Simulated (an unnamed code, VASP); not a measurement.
Zr2Si in VASP and in the unnamed code

```
Zr Si
1.0
     0.00000    3.01759    3.01759
     3.01759    0.00000    3.01759
     3.01759    3.01759    0.00000
Zr Si
2 1
Direct
  0.75000 0.75000 0.75000
  0.25000 0.25000 0.25000
  0.00000 0.00000 0.00000
```

Alike in both runs: task single point; functional PBE; k mesh 6 × 6 × 6; occupations gaussian, width 0.1 eV; no spin polarisation.

|  | VASP | unnamed code |
| --- | --- | --- |
| version | VASP 6.6.1 | unnamed code |
| potentials or method | VASP PAW PBE potentials, release 64 (Zr_sv, Si), cutoff 520 eV | scalar-relativistic, plane waves, PAW |
| valence electrons in the cell | 28 | 28 |

|  | VASP | unnamed code | unnamed code less VASP |
| --- | --- | --- | --- |
| gap on the k mesh at the Fermi level (eV) | none | none | - |
| pressure (GPa) | 24.7 | 24.6 | -0.08 |

A gap of «none» marks a metal or a gap that the smearing closes. The functional is the same, so the differences come from potentials, cutoffs and numerics.

Run times:

- unnamed code: 6.3 s of wall time on 1 thread of an Intel Xeon Platinum 8488C (Sapphire Rapids), started by `dft run input.yaml --threads 1 --pin off --max-ram 2560MiB --backend cpu --events-out ev --progress --plain --runs-dir out`.

Each run was timed once on a host shared with other jobs, which can slow it. A run may also have computed things that aren't shown. The unnamed code was a development build.
